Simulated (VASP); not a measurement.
Write the native input for VASP 6.6.1 that does the following.

| Quantity | Value |
| --- | --- |
| Task | single point |
| Functional | LDA |
| Potentials or basis | VASP PAW LDA potentials, release 64 (Mn_pv, Se) |
| Cutoff | 520 eV |
| k mesh | 14 × 14 × 14 |
| Occupations | gaussian, width 0.2 eV |
| Spin | collinear spin, ferromagnetic start |
| Starting moments | [3.93, 0.0] μB |
| Dipole correction | no |
| Further INCAR settings | ALGO = Normal; EDIFF = 1e-06; NBANDS = 20 |

The structure of MnSe lies in POSCAR:

```
MnSe
1.0
    0.0000000000      2.5709530231      2.5709530231
    2.5709530231      0.0000000000      2.5709530231
    2.5709530231      2.5709530231      0.0000000000
Mn Se
1 1
Direct
    0.0000000000      0.0000000000      0.0000000000
    0.5000000000      0.5000000000      0.5000000000
```

One way to write it, as run:

INCAR

```
SYSTEM = MnSe
  PREC = Accurate
  ENCUT = 520
  EDIFF = 1E-6
  ISMEAR = 0
  SIGMA = 0.2
  LREAL = .FALSE.
  LASPH = .TRUE.
  NELM = 150
  ALGO = Normal
  ISIF = 2
  LWAVE = .FALSE.
  LCHARG = .FALSE.
  ISPIN = 2
  MAGMOM = 3.93 0
  LORBIT = 11
  LMAXMIX = 4
  GGA = CA
  NBANDS = 20
```

KPOINTS

```
Automatic mesh
0
G
  14 14 14
  0 0 0
```

Potentials or basis: VASP PAW LDA potentials, release 64 (Mn_pv, Se).

Run with:

```bash
$ cat potpaw_LDA.64/Mn_pv/POTCAR potpaw_LDA.64/Se/POTCAR > POTCAR
$ mpirun -np 1 vasp_std > vasp.out
```

It gave:

The pressure is -2.1 GPa, the net moment is 3.93 μB per cell and the site moments are Mn +3.62; Se +0.06 μB. The valence electrons inside the program's atomic spheres are Mn 11.54; Se 3.92.

Caveat: a cell with one magnetic atom can't hold antiferromagnetic order, which such compounds often take.

Run time: 2.8 min on 1 thread of Intel Xeon 8481C, with other jobs on the host, peak memory 0.23 GiB.
